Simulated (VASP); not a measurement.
# SrB (Pm-3m) in VASP: notebook

SrB is run at these levels: PBE; tasks: relaxation of cell and atoms, single point.

All numbers are computed with VASP 6.6.1; they aren't measurements. Logs are shortened: lines on timing, memory, paths and dates and some standing lists are left out, and cuts for length are marked.

### 1 The cell of the first run

The structure is cubic, space group Pm-3m (No. 221). Conventional cell: a = 3.368 Å, b = 3.368 Å, c = 3.368 Å, α = 90.00°, β = 90.00°, γ = 90.00°. Sr (site symmetry m-3m) has 8 B at 2.92 Å and 6 Sr at 3.37 Å within 3.8 Å. B (site symmetry m-3m) has 8 Sr at 2.92 Å and 6 B at 3.37 Å within 3.8 Å.

The cell was generated, and may not be a known phase.

### 2 Relaxation of cell and atoms, PBE

INCAR reads:

```
PREC     = Accurate       # precision mode
ENCUT    = 500            # plane-wave cutoff, eV
EDIFF    = 1E-7           # SCF threshold, eV
ISMEAR   = 0              # smearing method
SIGMA    = 0.1            # smearing width, eV
LREAL    = F              # projectors in reciprocal space
LASPH    = T              # aspherical terms in the spheres
NELM     = 120            # most SCF steps
ALGO     = Normal         # electronic algorithm
ISIF     = 3              # what is computed and relaxed
LWAVE    = F              # write WAVECAR
LCHARG   = F              # write CHGCAR
GGA      = PE             # functional
IBRION   = 2              # ionic algorithm
NSW      = 90             # ionic steps
EDIFFG   = -0.04          # ionic threshold
GGA_COMPAT= F            
NELMIN   = 4
```

KPOINTS reads:

```
regular mesh
0
Gamma
  6 6 6
```

POSCAR reads:

```
SrB
1.0
    3.3675664700      0.0000000000      0.0000000000
    0.0000000000      3.3675664700      0.0000000000
    0.0000000000      0.0000000000      3.3675664700
Sr B
1 1
Direct
    0.5000000000      0.5000000000      0.5000000000
    0.0000000000      0.0000000000      0.0000000000
```

Potentials or basis: VASP PAW PBE potentials, release 64 (Sr_sv, B).

Command:

```
> cat potpaw_PBE.64/Sr_sv/POTCAR potpaw_PBE.64/B/POTCAR > POTCAR
> mpirun -np 1 vasp_std > vasp.out
```

OUTCAR:

```text
PREC = Accurate
   ENCUT = 500
   EDIFF = 1E-7
   ISMEAR = 0
   LREAL = F
   LASPH = T
   NELM = 120
   ISIF = 3
   GGA = PE
   IBRION = 2
   NSW = 90
   EDIFFG = -0.04
   NELMIN = 4

 ion  position               nearest neighbor table
   1  0.500  0.500  0.500-   2 2.92   2 2.92   2 2.92   2 2.92   2 2.92   2 2.92   2 2.92   2 2.92

   2  0.000  0.000  0.000-   1 2.92   1 2.92   1 2.92   1 2.92   1 2.92   1 2.92   1 2.92   1 2.92

  LATTYP: Found a simple cubic cell.
 ALAT       =     3.3675664700

  Lattice vectors:

 A1 = (   3.3675664700,   0.0000000000,   0.0000000000)
 A2 = (   0.0000000000,   3.3675664700,   0.0000000000)
 A3 = (   0.0000000000,   0.0000000000,   3.3675664700)

Analysis of symmetry for initial positions (statically):
=====================================================================
 Subroutine PRICEL returns:
 Original cell was already a primitive cell.

 Routine SETGRP: Setting up the symmetry group for a
 simple cubic supercell.

 Subroutine GETGRP returns: Found 48 space group operations
 (whereof 48 operations were pure point group operations)
 out of a pool of 48 trial point group operations.

The static configuration has the point symmetry O_h .

Analysis of symmetry for dynamics (positions and initial velocities):
=====================================================================
 Subroutine PRICEL returns:
 Original cell was already a primitive cell.

 Routine SETGRP: Setting up the symmetry group for a
 simple cubic supercell.

 Subroutine GETGRP returns: Found 48 space group operations
 (whereof 48 operations were pure point group operations)
 out of a pool of 48 trial point group operations.

The dynamic configuration has the point symmetry O_h .

 Subroutine INISYM returns: Found 48 space group operations
 (whereof 48 operations are pure point group operations),
 and found     1 'primitive' translations

----------------------------------------------------------------------------------------

                                     Primitive cell

  volume of cell :      38.1899

  direct lattice vectors                    reciprocal lattice vectors
     3.367566470  0.000000000  0.000000000     0.296950338  0.000000000  0.000000000
     0.000000000  3.367566470  0.000000000     0.000000000  0.296950338  0.000000000
     0.000000000  0.000000000  3.367566470     0.000000000  0.000000000  0.296950338

  length of vectors
     3.367566470  3.367566470  3.367566470     0.296950338  0.296950338  0.296950338

  position of ions in fractional coordinates (direct lattice)
     0.500000000  0.500000000  0.500000000
     0.000000000  0.000000000  0.000000000

  ion indices of the primitive-cell ions
   primitive index   ion index
                 1           1
                 2           2

----------------------------------------------------------------------------------------

 KPOINTS: regular mesh

Automatic generation of k-mesh.
 Grid dimensions read from file:
 generate k-points for:    6    6    6

 Generating k-lattice:

  Cartesian coordinates                     Fractional coordinates (reciprocal lattice)
     0.049491723  0.000000000  0.000000000     0.166666667  0.000000000  0.000000000
     0.000000000  0.049491723  0.000000000     0.000000000  0.166666667  0.000000000
     0.000000000  0.000000000  0.049491723     0.000000000  0.000000000  0.166666667

  Length of vectors
     0.049491723  0.049491723  0.049491723

  Shift w.r.t. Gamma in fractional coordinates (k-lattice)
     0.000000000  0.000000000  0.000000000

 Subroutine IBZKPT returns following result:
 ===========================================

 Found     20 irreducible k-points:

 Following reciprocal coordinates:
            Coordinates               Weight
  0.000000  0.000000  0.000000      1.000000
  0.166667  0.000000  0.000000      6.000000
  0.333333  0.000000  0.000000      6.000000
  0.500000  0.000000  0.000000      3.000000
  0.166667  0.166667  0.000000     12.000000
  0.333333  0.166667  0.000000     24.000000
[... 12 lines left out ...]
[... 39 lines left out ...]
   NGX = 13   NGY = 13   NGZ = 13

--------------------------------------- Ionic step        1  -------------------------------------------

 number of electron      13.0000000 magnetization

 Free energy of the ion-electron system (eV)
  ---------------------------------------------------
  ext. energy  EPLUGINS =         0.00000000
  ---------------------------------------------------
  free energy    TOTEN  =        -6.36134569 eV

  energy without entropy =       -6.35258204  energy(sigma->0) =       -6.35696386

------------------------ aborting loop because EDIFF is reached ----------------------------------------

  FORCE on cell =-STRESS in cart. coord.  units (eV):
  Direction    XX          YY          ZZ          XY          YZ          ZX
  --------------------------------------------------------------------------------------
  -------------------------------------------------------------------------------------
  Total        1.6919277      1.6919277      1.6919277      0.0000000     -0.0000000      0.0000000
  in kB       70.9812849     70.9812849     70.9812849      0.0000000     -0.0000000      0.0000000
  external PRESSURE =      70.9812849 kB  Pullay stress =       0.0000000 kB

 VOLUME and BASIS-vectors are now :
 -----------------------------------------------------------------------------
  energy-cutoff  :      500.00
  volume of cell :       38.19
      direct lattice vectors                 reciprocal lattice vectors
     3.367566470  0.000000000  0.000000000     0.296950338  0.000000000  0.000000000
     0.000000000  3.367566470  0.000000000     0.000000000  0.296950338  0.000000000
     0.000000000  0.000000000  3.367566470     0.000000000  0.000000000  0.296950338
[... 37 lines left out ...]
 POSITION                                       TOTAL-FORCE (eV/Angst)
 -----------------------------------------------------------------------------------
      1.75250      1.75250      1.75250         0.000000     -0.000000      0.000000
      0.00000      0.00000      0.00000        -0.000000      0.000000      0.000000
 -----------------------------------------------------------------------------------
    total drift:                                0.000000      0.000000      0.000000

  FREE ENERGIE OF THE ION-ELECTRON SYSTEM (eV)
  ---------------------------------------------------
  free  energy   TOTEN  =        -6.4642547053 eV

  energy  without entropy=       -6.4543549943  energy(sigma->0) =       -6.45930485

--------------------------------------- Ionic step        3  -------------------------------------------

 number of electron      12.9999999 magnetization

 Free energy of the ion-electron system (eV)
  ---------------------------------------------------
  ext. energy  EPLUGINS =         0.00000000
  ---------------------------------------------------
  free energy    TOTEN  =        -6.46458845 eV

  energy without entropy =       -6.45464607  energy(sigma->0) =       -6.45961726

 E-fermi :   2.9228     XC(G=0):  -9.4767

 val. band max:        2.8598376164   @ k =   0.5000   0.3333   0.3333
 cond. band min:       2.9262541850   @ k =   0.5000   0.1667   0.1667
 fundamental gap:      0.0664165686
 Fermi energy:         2.9227753979

 k-point     1 :       0.0000    0.0000    0.0000
  band No.  band energies     occupation
      1     -32.0612      2.00000
      2     -13.8245      2.00000
      3     -13.8245      2.00000
      4     -13.8245      2.00000
      5      -4.3620      2.00000
      6       4.3804      0.00000
      7       4.3804      0.00000
      8       4.9666      0.00000
      9       4.9666      0.00000
     10       4.9666      0.00000

 k-point     2 :       0.1667    0.0000    0.0000
  band No.  band energies     occupation
      1     -32.0466      2.00000
      2     -14.0206      2.00000
      3     -13.8063      2.00000
      4     -13.8063      2.00000
      5      -3.9918      2.00000
      6       3.0251      0.14792
      7       4.5922      0.00000
      8       4.7238      0.00000
      9       4.7238      0.00000
     10       6.1259      0.00000
[... 254 lines left out ...]
 POSITION                                       TOTAL-FORCE (eV/Angst)
 -----------------------------------------------------------------------------------
      1.75728      1.75728      1.75728         0.000000     -0.000000      0.000000
      0.00000      0.00000      0.00000        -0.000000      0.000000      0.000000
 -----------------------------------------------------------------------------------
    total drift:                                0.000000      0.000000      0.000000

  FREE ENERGIE OF THE ION-ELECTRON SYSTEM (eV)
  ---------------------------------------------------
  free  energy   TOTEN  =        -6.4645884483 eV

  energy  without entropy=       -6.4546460705  energy(sigma->0) =       -6.45961726

 reached required accuracy - stopping structural energy minimisation
```

It took 23 s on 1 thread of Intel Xeon 8481C, shared host; peak memory 0.16 GiB.

What came out:

```yaml
Free_energy: -6.4646 eV
Relaxed_volume: 21.71 Å³/atom
Relaxed_cell: a = 3.515 Å, b = 3.515 Å, c = 3.515 Å, α = 90.00°, β = 90.00°, γ = 90.00°
Space_group_after_relaxing_to_0.1_Å: Pm-3m (No. 221)
Energy_gained_by_relaxing: 51.6 meV/atom
Ionic_steps: 3
Pressure_after_relaxing: 0.0 GPa
Band_gap_on_the_k_mesh: zero (an odd number of electrons rules out a gap without spin polarisation)
```

Step by step:
```csv
step,energy change (eV),largest force (eV/Å),pressure (GPa),volume (Å³)
1,0.0000,0.0000,7.10,38.19
2,-0.1029,0.0000,0.33,43.06
3,-0.1032,0.0000,-0.02,43.41
```

Final structure:
```cif
data_structure
_symmetry_space_group_name_H-M 'P 1'
_symmetry_Int_Tables_number 1
_cell_length_a 3.5146
_cell_length_b 3.5146
_cell_length_c 3.5146
_cell_angle_alpha 90.000
_cell_angle_beta 90.000
_cell_angle_gamma 90.000
_cell_volume 43.41
loop_
_atom_site_label
_atom_site_type_symbol
_atom_site_fract_x
_atom_site_fract_y
_atom_site_fract_z
_atom_site_occupancy
Sr1 Sr 0.50000 0.50000 0.50000 1
B1 B 0.00000 0.00000 0.00000 1
```

Caveat: an odd number of electrons without spin polarisation forces a metal; a magnetic or distorted state may lie lower.

### 3 Single point, PBE

This run uses another cell than the first one, of 21.66 Å³/atom.

INCAR reads:

```
PREC     = Accurate       # precision mode
ENCUT    = 500            # plane-wave cutoff, eV
EDIFF    = 1E-6           # SCF threshold, eV
ISMEAR   = 0              # smearing method
SIGMA    = 0.1            # smearing width, eV
LREAL    = F              # projectors in reciprocal space
LASPH    = T              # aspherical terms in the spheres
NELM     = 120            # most SCF steps
ALGO     = Normal         # electronic algorithm
ISIF     = 2              # what is computed and relaxed
LWAVE    = F              # write WAVECAR
LCHARG   = T              # write CHGCAR
GGA      = PE             # functional
LELF     = T              # ELF
LVHAR    = T            
NBANDS   = 14             # bands
GGA_COMPAT= F
```

KPOINTS reads:

```
Automatic mesh
0
Gamma
  6 6 6
```

POSCAR reads:

```
SrB
1.0
    3.5120983791      0.0000000000      0.0000000000
    0.0000000000      3.5120983791      0.0000000000
    0.0000000000      0.0000000000      3.5120983791
Sr B
1 1
Direct
    0.5000000000      0.5000000000      0.5000000000
    0.0000000000      0.0000000000      0.0000000000
```

Potentials or basis: VASP PAW PBE potentials, release 64 (Sr_sv, B).

Command:

```
> cat potpaw_PBE.64/Sr_sv/POTCAR potpaw_PBE.64/B/POTCAR > POTCAR
> mpirun -np 1 vasp_std > vasp.out
```

It used 11 s of CPU time on 1 thread of Intel(R) Xeon(R) Processor (Emerald Rapids), with other jobs on the host.

Results (log left out):

```yaml
Free_energy: -6.4657 eV
Pressure: 0.1 GPa
Band_gap_on_the_k_mesh: zero (an odd number of electrons rules out a gap without spin polarisation)
```

Levels at points of the mesh, in eV from the Fermi level:
| k point | band 3 | band 4 | band 5 | band 6 | band 7 | band 8 | band 9 | band 10 |
| --- | --- | --- | --- | --- | --- | --- | --- | --- |
| (0.00, 0.00, 0.00) | -16.74 | -16.74 | -7.29 | 1.46 | 1.46 | 2.05 | 2.05 | 2.05 |
| (0.50, 0.00, 0.00) | -16.67 | -16.67 | -5.27 | -2.84 | 1.13 | 1.13 | 2.51 | 7.31 |
| (0.50, 0.50, 0.00) | -17.33 | -16.60 | -5.47 | -0.54 | -0.54 | 1.89 | 2.67 | 4.89 |
| (0.50, 0.50, 0.50) | -17.21 | -17.21 | -3.79 | -1.99 | -1.99 | -1.99 | 7.43 | 7.43 |

Caveat: an odd number of electrons without spin polarisation forces a metal; a magnetic or distorted state may lie lower.

### 4 Single point, PBE

This run uses another cell than the first one, of 21.46 Å³/atom.

INCAR reads:

```
SYSTEM = SrB
PREC = Accurate
ENCUT = 500
EDIFF = 1E-6
ISMEAR = 0
SIGMA = 0.1
LREAL = .FALSE.
LASPH = .TRUE.
NELM = 120
ALGO = Normal
ISIF = 2
LWAVE = .FALSE.
LCHARG = .TRUE.
GGA = PE
LELF = .TRUE.
LVHAR = .TRUE.
NBANDS = 14
GGA_COMPAT = .FALSE.
```

KPOINTS reads:

```
regular mesh
0
G
  16 16 16
  0 0 0
```

POSCAR reads:

```
SrB
1.0
    3.5010227149      0.0000000000      0.0000000000
    0.0000000000      3.5010227149      0.0000000000
    0.0000000000      0.0000000000      3.5010227149
Sr B
1 1
Direct
    0.5000000000      0.5000000000      0.5000000000
    0.0000000000      0.0000000000      0.0000000000
```

Command:

```
> cat potpaw_PBE.64/Sr_sv/POTCAR potpaw_PBE.64/B/POTCAR > POTCAR
> mpirun -np 1 vasp_std > vasp.out
```

It took 69 s on 1 thread of Intel Xeon 8481C, shared host; peak memory 0.23 GiB.

Results (log left out):

```yaml
Free_energy: -6.4761 eV
Pressure: 0.2 GPa
Band_gap_on_the_k_mesh: zero (an odd number of electrons rules out a gap without spin polarisation)
```

Levels at points of the mesh, in eV from the Fermi level:
| k point | band 3 | band 4 | band 5 | band 6 | band 7 | band 8 | band 9 | band 10 | band 11 | band 12 |
| --- | --- | --- | --- | --- | --- | --- | --- | --- | --- | --- |
| (0.00, 0.00, 0.00) | -16.54 | -16.54 | -7.17 | 1.61 | 1.61 | 2.20 | 2.20 | 2.20 | 6.80 | 7.34 |
| (0.50, 0.00, 0.00) | -16.47 | -16.47 | -5.13 | -2.71 | 1.27 | 1.27 | 2.68 | 7.52 | 7.81 | 8.34 |
| (0.50, 0.50, 0.00) | -17.15 | -16.40 | -5.35 | -0.40 | -0.40 | 2.06 | 2.82 | 5.08 | 5.08 | 5.84 |
| (0.50, 0.50, 0.50) | -17.02 | -17.02 | -3.65 | -1.87 | -1.87 | -1.87 | 7.66 | 7.66 | 7.66 | 9.12 |

Caveat: an odd number of electrons without spin polarisation forces a metal; a magnetic or distorted state may lie lower.

### 5 Relaxation of cell and atoms, PBE

This run uses another cell than the first one, of 21.66 Å³/atom.

INCAR reads:

```
PREC     = Accurate       # precision mode
ENCUT    = 500            # plane-wave cutoff, eV
EDIFF    = 1E-7           # SCF threshold, eV
ISMEAR   = 0              # smearing method
SIGMA    = 0.1            # smearing width, eV
LREAL    = F              # projectors in reciprocal space
LASPH    = T              # aspherical terms in the spheres
NELM     = 120            # most SCF steps
ALGO     = Normal         # electronic algorithm
ISIF     = 3              # what is computed and relaxed
LWAVE    = F              # write WAVECAR
LCHARG   = F              # write CHGCAR
GGA      = PE             # functional
IBRION   = 2              # ionic algorithm
NSW      = 100            # ionic steps
EDIFFG   = -0.01          # ionic threshold
GGA_COMPAT= F            
NELMIN   = 4
```

KPOINTS reads:

```
regular mesh
0
Gamma
  16 16 16
```

POSCAR reads:

```
SrB
1.0
    3.5120983791      0.0000000000      0.0000000000
    0.0000000000      3.5120983791      0.0000000000
    0.0000000000      0.0000000000      3.5120983791
Sr B
1 1
Direct
    0.5000000000      0.5000000000      0.5000000000
    0.0000000000      0.0000000000      0.0000000000
```

Command:

```
> cat potpaw_PBE.64/Sr_sv/POTCAR potpaw_PBE.64/B/POTCAR > POTCAR
> mpirun -np 1 vasp_std > vasp.out
```

It took 86 s on 1 thread of Intel Xeon 8481C, shared host; peak memory 0.23 GiB.

The run converged. Its results:

```yaml
Free_energy: -6.4762 eV
Relaxed_volume: 21.56 Å³/atom
Relaxed_cell: a = 3.506 Å, b = 3.506 Å, c = 3.506 Å, α = 90.00°, β = 90.00°, γ = 90.00°
Space_group_after_relaxing_to_0.1_Å: Pm-3m (No. 221)
Energy_gained_by_relaxing: 0.1 meV/atom
Ionic_steps: 2
Pressure_after_relaxing: 0.0 GPa
Band_gap_on_the_k_mesh: zero (an odd number of electrons rules out a gap without spin polarisation)
```

Step by step:
```
step  energy change (eV)  largest force (eV/Å)  pressure (GPa)  volume (Å³)
   1              0.0000                0.0000           -0.25        43.32
   2             -0.0002                0.0000           -0.03        43.11
```

Final structure:
```
Sr B
1.0
     3.50643    0.00000    0.00000
     0.00000    3.50643    0.00000
     0.00000    0.00000    3.50643
Sr B
1 1
Direct
  0.50000 0.50000 0.50000
  0.00000 0.00000 0.00000
```

Levels at points of the mesh, in eV from the Fermi level:
```tsv
k point	band 5	band 6	band 7	band 8	band 9	band 10
(0.00, 0.00, 0.00)	-7.16	1.61	1.61	2.19	2.19	2.19
(0.50, 0.00, 0.00)	-5.13	-2.70	1.27	1.27	2.68	7.49
(0.50, 0.50, 0.00)	-5.35	-0.40	-0.40	2.05	2.81	5.07
(0.50, 0.50, 0.50)	-3.65	-1.86	-1.86	-1.86	7.62	7.62
```

Caveat: an odd number of electrons without spin polarisation forces a metal; a magnetic or distorted state may lie lower.

### 6 The runs side by side

| task | cell | k mesh | gap on the mesh (eV) | pressure (GPa) | relaxed volume (Å³/atom) |
| --- | --- | --- | --- | --- | --- |
| relaxation of cell and atoms | relaxed from a = 3.368 Å, 2 atoms | 6 × 6 × 6 | none | 0.0 | 21.71 |
| single point | a = 3.512 Å, 2 atoms | 6 × 6 × 6 | none | 0.1 | - |
| single point | a = 3.501 Å, 2 atoms | 16 × 16 × 16 | none | 0.2 | - |
| relaxation of cell and atoms | relaxed from a = 3.512 Å, 2 atoms | 16 × 16 × 16 | none | 0.0 | 21.56 |

Alike in all rows: level PBE; potentials or basis VASP PAW PBE potentials, release 64 (Sr_sv, B); no spin polarisation; cutoff (eV) 500; smearing gaussian 0.1 eV.

Caveats: an odd number of electrons without spin polarisation forces a metal; a magnetic or distorted state may lie lower.

Total energies depend on the potentials used, so only differences within one code and one set of settings carry meaning.

The gap in the log of VASP goes by the Fermi energy; the results here count the filled bands.